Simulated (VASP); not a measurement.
# MgH2 (I4_1/amd) in VASP: further runs

Runs on MgH2. Level: PBE. Tasks: single point.

Everything below comes from runs of VASP 6.6.1. Logs are shortened: lines on timing, memory, paths and dates and some standing lists are left out, and cuts for length are marked.

**1. The cell of the first run**

Symmetry: I4_1/amd, No. 141, tetragonal system. Conventional cell: a = 3.925 Å, b = 3.925 Å, c = 9.800 Å, α = 90.00°, β = 90.00°, γ = 90.00°. Mg (site symmetry -4m2) has 6 H at 2.01 to 2.03 Å within 2.7 Å. H (site symmetry 2mm) has 3 Mg at 2.01 to 2.03 Å and 2 H at 2.54 Å within 2.7 Å.

**2. Single point, PBE (12.58 Å³/atom)**

INCAR reads:

```
PREC     = Accurate       # precision mode
ENCUT    = 520            # plane-wave cutoff, eV
EDIFF    = 1E-6           # SCF threshold, eV
ISMEAR   = 0              # smearing method
SIGMA    = 0.02           # smearing width, eV
LREAL    = F              # projectors in reciprocal space
LASPH    = T              # aspherical terms in the spheres
NELM     = 60             # most SCF steps
ALGO     = Normal         # electronic algorithm
ISIF     = 2              # what is computed and relaxed
LWAVE    = F              # write WAVECAR
LCHARG   = F              # write CHGCAR
GGA      = PE             # functional
NBANDS   = 13             # bands
```

KPOINTS reads:

```
Automatic mesh
0
Gamma
  8 8 8
```

POSCAR reads:

```
MgH2
1.0
   -1.9626448215      1.9626448215      4.8999515044
    1.9626448215     -1.9626448215      4.8999515044
    1.9626448215      1.9626448215     -4.8999515044
Mg H
2 4
Direct
    0.0000000000      0.0000000000      0.0000000000
    0.7500000000      0.2500000000      0.5000000000
    0.7925742643      0.7925742643      0.0000000000
    0.9574257357      0.4574257357      0.5000000000
    0.5425742643      0.0425742643      0.5000000000
    0.2074257357      0.2074257357      0.0000000000
```

Potentials or basis: VASP PAW PBE potentials, release 64 (Mg, H).

The run is started by

```sh
$ cat potpaw_PBE.64/Mg/POTCAR potpaw_PBE.64/H/POTCAR > POTCAR
$ mpirun -np 1 vasp_std > vasp.out
```

OUTCAR:

```text
PREC = Accurate
   ENCUT = 520
   EDIFF = 1E-6
   ISMEAR = 0
   LREAL = F
   LASPH = T
   NELM = 60
   ISIF = 2
   GGA = PE

 ion  position               nearest neighbor table
   1  0.000  0.000  0.000-   5 2.01   4 2.01   5 2.01   4 2.01   3 2.03   6 2.03   2 3.14   2 3.14
                             2 3.14   2 3.14
   2  0.750  0.250  0.500-   3 2.01   6 2.01   3 2.01   6 2.01   5 2.03   4 2.03   1 3.14   1 3.14
                             1 3.14   1 3.14
   3  0.793  0.793  0.000-   2 2.01   2 2.01   1 2.03
   4  0.957  0.457  0.500-   1 2.01   1 2.01   2 2.03
   5  0.543  0.043  0.500-   1 2.01   1 2.01   2 2.03
   6  0.207  0.207  0.000-   2 2.01   2 2.01   1 2.03

  LATTYP: Found a body centered tetragonal cell.
 ALAT       =     3.9252896430
 C/A-ratio  =     2.4966063399

  Lattice vectors:

 A1 = (  -1.9626448215,   1.9626448215,   4.8999515044)
 A2 = (   1.9626448215,  -1.9626448215,   4.8999515044)
 A3 = (   1.9626448215,   1.9626448215,  -4.8999515044)

Analysis of symmetry for initial positions (statically):
=====================================================================
 Subroutine PRICEL returns:
 Original cell was already a primitive cell.

 Routine SETGRP: Setting up the symmetry group for a
 body centered tetragonal supercell.

 Subroutine GETGRP returns: Found 16 space group operations
 (whereof  8 operations were pure point group operations)
 out of a pool of 16 trial point group operations.

The static configuration has the point symmetry D_2d.
 The point group associated with its full space group is D_4h.

Analysis of symmetry for dynamics (positions and initial velocities):
=====================================================================
 Subroutine PRICEL returns:
 Original cell was already a primitive cell.

 Routine SETGRP: Setting up the symmetry group for a
 body centered tetragonal supercell.

 Subroutine GETGRP returns: Found 16 space group operations
 (whereof  8 operations were pure point group operations)
 out of a pool of 16 trial point group operations.

The dynamic configuration has the point symmetry D_2d.
 The point group associated with its full space group is D_4h.

 Subroutine INISYM returns: Found 16 space group operations
 (whereof  8 operations are pure point group operations),
 and found     1 'primitive' translations

----------------------------------------------------------------------------------------

                                     Primitive cell

  volume of cell :      75.4980

  direct lattice vectors                    reciprocal lattice vectors
    -1.962644822  1.962644822  4.899951504     0.000000000  0.254758270  0.102041826
     1.962644822 -1.962644822  4.899951504     0.254758270  0.000000000  0.102041826
     1.962644822  1.962644822 -4.899951504     0.254758270  0.254758270  0.000000000

  length of vectors
     5.631471756  5.631471756  5.631471756     0.274434529  0.274434529  0.360282601

  position of ions in fractional coordinates (direct lattice)
     0.000000000  0.000000000  0.000000000
     0.750000000  0.250000000  0.500000000
     0.792574264  0.792574264  0.000000000
     0.957425736  0.457425736  0.500000000
     0.542574264  0.042574264  0.500000000
     0.207425736  0.207425736  0.000000000

  ion indices of the primitive-cell ions
   primitive index   ion index
                 1           1
                 2           2
                 3           3
                 4           4
                 5           5
                 6           6

----------------------------------------------------------------------------------------

 KPOINTS: Automatic mesh

Automatic generation of k-mesh.
 Grid dimensions read from file:
 generate k-points for:    8    8    8

 Generating k-lattice:

  Cartesian coordinates                     Fractional coordinates (reciprocal lattice)
     0.000000000  0.031844784  0.012755228     0.125000000  0.000000000  0.000000000
     0.031844784  0.000000000  0.012755228     0.000000000  0.125000000  0.000000000
     0.031844784  0.031844784  0.000000000     0.000000000  0.000000000  0.125000000

  Length of vectors
     0.034304316  0.034304316  0.045035325

  Shift w.r.t. Gamma in fractional coordinates (k-lattice)
     0.000000000  0.000000000  0.000000000

 Subroutine IBZKPT returns following result:
 ===========================================

 Found     59 irreducible k-points:

 Following reciprocal coordinates:
            Coordinates               Weight
  0.000000  0.000000  0.000000      1.000000
  0.125000 -0.000000  0.000000      8.000000
  0.250000 -0.000000  0.000000      8.000000
  0.375000 -0.000000  0.000000      8.000000
  0.500000 -0.000000  0.000000      4.000000
  0.125000  0.125000  0.000000      8.000000
[... 16 lines left out ...]
  0.250000  0.125000  0.125000     16.000000
  0.375000  0.125000  0.125000      8.000000
 [... further k-points ...]
   k-points           NKPTS =     59   k-points in BZ     NKDIM =     59   number of bands    NBANDS=     13
   number of dos      NEDOS =    301   number of ions     NIONS =      6
   total plane-waves  NPLWV =  74088
   dimension x,y,z NGX =    42 NGY =   42 NGZ =   42
   dimension x,y,z NGXF=    84 NGYF=   84 NGZF=   84
   ions per type =               2   4
   NGX,Y,Z   is equivalent  to a cutoff of  12.40, 12.40, 12.40 a.u.
   NGXF,Y,Z  is equivalent  to a cutoff of  24.80, 24.80, 24.80 a.u.
 SYSTEM =  unknown system
   PREC   = accura    normal or accurate (medium, high low for compatibility)
   ISTART =      0    job   : 0-new  1-cont  2-samecut
   ICHARG =      2    charge: 1-file 2-atom 10-const
   ISPIN  =      1    spin polarized calculation?
   LNONCOLLINEAR =      F non collinear calculations
   LSORBIT =      F    spin-orbit coupling
   LASPH  =      T    aspherical Exc in radial PAW
   ENCUT  =  520.0 eV  38.22 Ry    6.18 a.u.  10.47 10.47 10.47*2*pi/ulx,y,z
   NELM   =     60;   NELMIN=  2; NELMDL= -5     # of ELM steps
   EDIFF  = 0.1E-05   stopping-criterion for ELM
   LREAL  =      F    real-space projection
   EDIFFG = 0.1E-04   stopping-criterion for IOM
   NSW    =      0    number of steps for IOM
   IBRION =     -1    ionic relax: 0-MD 1-quasi-New 2-CG
   NFREE  =      0    steps in history (QN), initial steepest desc. (CG)
   ISIF   =      2    stress and relaxation
   ISYM   =      2    0-nonsym 1-usesym 2-fastsym
   POTIM  = 0.5000    time-step for ionic-motion
   TEBEG  =    0.0;   TEEND  =   0.0 temperature during run
   PSTRESS=    0.0 pullay stress
   NELECT =       8.0000    total number of electrons
   NUPDOWN=      -1.0000    fix difference up-down
   EMIN   =  10.00;   EMAX   =-10.00  energy-range for DOS
   EFERMI =   0.00;   METHOD = LEGACY
   ISMEAR =     0;   SIGMA  =   0.02  broadening in eV -4-tet -1-fermi 0-gaus
   EFERMI_NEDOS =   21; number of points for ismear=-14 and -15
   IALGO  =     38    algorithm
   IMIX   =      4    mixing-type and parameters
     AMIX     =   0.40;   BMIX     =  1.00
     AMIX_MAG =   1.60;   BMIX_MAG =  1.00
  volume/ion in A,a.u.               =      12.58        84.91
  Fermi-wavevector in a.u.,A,eV,Ry     =   0.774687  1.463947  8.165406  0.600140
  Thomas-Fermi vector in A             =   1.876796
   LORBIT       =      0    0 simple, 1 ext, 2 COOP (PROOUT), +10 PAW based schemes
   GGA     = PE    functional components
   LHFCALC =     F    Hartree Fock is set to
   AEXX    =    0.0000 exact exchange contribution
   IVDW    =     0    specifies the selected vdW correction
   LEPSILON=     F    determine dielectric tensor
   LRPA    =     F    only Hartree local field effects (RPA)
 non-spin polarized calculation
 Gauss-broadening in eV      SIGMA  =   0.02
  energy-cutoff  :      520.00
  volume of cell :       75.50
 maximum number of plane-waves:      2083
 NGX is ok and might be reduce to    42

 number of electron       8.0000000 magnetization

 Free energy of the ion-electron system (eV)
  ---------------------------------------------------
  ext. energy  EPLUGINS =         0.00000000
  ---------------------------------------------------
  free energy    TOTEN  =       -17.38419087 eV

  energy without entropy =      -17.38419087  energy(sigma->0) =      -17.38419087

 E-fermi :  -0.7063     XC(G=0):  -7.5514

 val. band max:       -0.8407665048   @ k =   0.0000   0.0000   0.0000
 cond. band min:       2.3801698102   @ k =  -0.3750   0.3750   0.0000
 fundamental gap:      3.2209363150
 Fermi energy:        -0.7063147840

 k-point     1 :       0.0000    0.0000    0.0000
  band No.  band energies     occupation
      1      -7.1166      2.00000
      2      -2.8597      2.00000
      3      -2.4805      2.00000
      4      -0.8408      2.00000
      5       3.9613      0.00000
      6       5.4184      0.00000
      7       5.4184      0.00000
      8       5.9353      0.00000
      9       5.9353      0.00000
     10       6.5656      0.00000
     11       8.0477      0.00000
     12      12.8313      0.00000
     13      13.1459      0.00000

 k-point     2 :       0.1250   -0.0000    0.0000
  band No.  band energies     occupation
      1      -6.9681      2.00000
      2      -3.0941      2.00000
      3      -2.2528      2.00000
      4      -1.0972      2.00000
      5       3.6617      0.00000
      6       4.7733      0.00000
      7       5.3751      0.00000
      8       5.8530      0.00000
      9       6.2578      0.00000
     10       7.7913      0.00000
     11       8.9707      0.00000
     12      11.7625      0.00000
     13      11.9245      0.00000

 k-point     3 :       0.2500   -0.0000    0.0000
  band No.  band energies     occupation
      1      -6.5352      2.00000
      2      -3.3819      2.00000
      3      -2.2691      2.00000
      4      -1.5820      2.00000
      5       3.2657      0.00000
      6       4.4501      0.00000
      7       5.4629      0.00000
      8       6.1180      0.00000
      9       6.9591      0.00000
     10       9.2825      0.00000
     11       9.6833      0.00000
     12      10.1848      0.00000
     13      11.0761      0.00000
[... 305 lines left out ...]
 k-point    23 :       0.2500    0.1250    0.1250
  band No.  band energies     occupation
      1      -5.3884      2.00000
      2      -3.5065      2.00000
      3      -2.8231      2.00000
      4      -2.0714      2.00000
      5       2.6178      0.00000
      6       3.7869      0.00000
      7       4.3270      0.00000
      8       6.4286      0.00000
      9       6.5317      0.00000
     10       8.3606      0.00000
     11       9.8351      0.00000
     12      11.0281      0.00000
     13      11.3829      0.00000

 k-point    24 :       0.3750    0.1250    0.1250
  band No.  band energies     occupation
      1      -4.8686      2.00000
      2      -3.8729      2.00000
      3      -3.1044      2.00000
      4      -2.0446      2.00000
      5       2.4643      0.00000
      6       4.4597      0.00000
      7       4.5527      0.00000
      8       5.2470      0.00000
      9       6.9468      0.00000
     10       7.5633      0.00000
     11      10.3623      0.00000
     12      10.5471      0.00000
     13      11.1411      0.00000

 [... further k-points ...]

------------------------ aborting loop because EDIFF is reached ----------------------------------------

  FORCE on cell =-STRESS in cart. coord.  units (eV):
  Direction    XX          YY          ZZ          XY          YZ          ZX
  --------------------------------------------------------------------------------------
  -------------------------------------------------------------------------------------
  Total       -1.7343267     -1.7343267     -1.7788350      0.0000000      0.0000000      0.0000000
  in kB      -36.8049544    -36.8049544    -37.7494865      0.0000000      0.0000000      0.0000000
  external PRESSURE =     -37.1197984 kB  Pullay stress =       0.0000000 kB

 VOLUME and BASIS-vectors are now :
 -----------------------------------------------------------------------------
  energy-cutoff  :      520.00
  volume of cell :       75.50
      direct lattice vectors                 reciprocal lattice vectors
    -1.962644822  1.962644822  4.899951504     0.000000000  0.254758270  0.102041826
     1.962644822 -1.962644822  4.899951504     0.254758270  0.000000000  0.102041826
     1.962644822  1.962644822 -4.899951504     0.254758270  0.254758270  0.000000000

 POSITION                                       TOTAL-FORCE (eV/Angst)
 -----------------------------------------------------------------------------------
      0.00000      0.00000      0.00000         0.000000      0.000000      0.000000
     -0.00000      1.96264      2.44998         0.000000      0.000000      0.000000
      0.00000      0.00000      7.76715        -0.000000     -0.000000      0.002053
      0.00000      1.96264      4.48273        -0.000000     -0.000000     -0.002053
     -0.00000      1.96264      0.41722         0.000000      0.000000      0.002053
      0.00000      0.00000      2.03275         0.000000      0.000000     -0.002053
 -----------------------------------------------------------------------------------
    total drift:                               -0.000000     -0.000000     -0.000000

  FREE ENERGIE OF THE ION-ELECTRON SYSTEM (eV)
  ---------------------------------------------------
  free  energy   TOTEN  =       -17.3841908747 eV

  energy  without entropy=      -17.3841908747  energy(sigma->0) =      -17.38419087
```

Run time: 1.8 min. Hardware: 1 thread of Intel Xeon 8481C, shared host; peak memory 0.27 GiB.

What came out:

| Property | Result |
| --- | --- |
| Free energy | -17.3842 eV |
| Pressure | -3.7 GPa |
| Band gap on the k mesh | 3.22 eV (least direct gap 4.51 eV) |

Forces in eV/Å, atoms in the order of the input:
```
Mg   0.000  0.000  0.000
Mg   0.000  0.000  0.000
H    0.000  0.000  0.002
H    0.000  0.000 -0.002
H    0.000  0.000  0.002
H    0.000  0.000 -0.002
```

Caveat: the cell stands under tension. A k mesh can miss the band edges.

**3. Single point, PBE**

This run uses another cell than the first one, of 11.43 Å³/atom.

INCAR reads:

```
ALGO = Normal ; EDIFF = 1E-7
ENCUT = 520 ; GGA = PE
ISIF = 2 ; ISMEAR = 0
LASPH = True ; LCHARG = False
LREAL = False ; LWAVE = False
NBANDS = 13 ; NELM = 60
PREC = Accurate ; SIGMA = 0.1
```

KPOINTS reads:

```
k-points
0
Gamma
  6 6 6
```

POSCAR reads:

```
MgH2
1.0
   -1.9036139921      1.9036139921      4.7322837390
    1.9036139921     -1.9036139921      4.7322837390
    1.9036139921      1.9036139921     -4.7322837390
Mg H
2 4
Direct
    0.0000000000      0.0000000000      0.0000000000
    0.7500000000      0.2500000000      0.5000000000
    0.7896555595      0.7896555595      0.0000000000
    0.9603444405      0.4603444405      0.5000000000
    0.5396555595      0.0396555595      0.5000000000
    0.2103444405      0.2103444405      0.0000000000
```

Potentials or basis: VASP PAW PBE potentials, release 64 (Mg, H).

The run is started by

```sh
$ cat potpaw_PBE.64/Mg/POTCAR potpaw_PBE.64/H/POTCAR > POTCAR
$ mpirun -np 1 vasp_std > vasp.out
```

Wall time 39 s (1 thread of Intel Xeon 8481C, shared host); peak memory 0.24 GiB.

The run converged. Its results:

| Property | Result |
| --- | --- |
| Free energy | -17.4700 eV |
| Pressure | -0.2 GPa |
| Largest force | 0.008 eV/Å |
| Band gap on the k mesh | 3.53 eV (least direct gap 4.76 eV) |

Forces in eV/Å, atoms in the order of the input:
```
Mg   0.000  0.000  0.000
Mg   0.000  0.000  0.000
H    0.000  0.000  0.008
H    0.000  0.000 -0.008
H    0.000  0.000  0.008
H    0.000  0.000 -0.008
```

Stress tensor (GPa, compression positive):
```
-0.17  0.00  0.00
 0.00 -0.17  0.00
 0.00  0.00 -0.35
```

Levels at points of the mesh, in eV from the valence-band top:
```
           k point  band 1  band 2  band 3  band 4  band 5  band 6  band 7  band 8  band 9
(0.00, 0.00, 0.00)   -6.67   -1.99   -1.78    0.00    4.76    6.58    6.58    7.09    7.09
(0.50, 0.00, 0.00)   -4.74   -3.57   -2.45   -0.90    4.14    6.74    7.16    7.67    8.90
(0.50, 0.50, 0.00)   -2.87   -2.87   -2.43   -2.43    3.56    3.56    5.93    5.93    7.23
(0.50, 0.50, 0.50)   -5.25   -5.25   -0.29   -0.29    5.35    5.35    8.68    8.68   10.45
```

(Continued in part 2 of 2.)
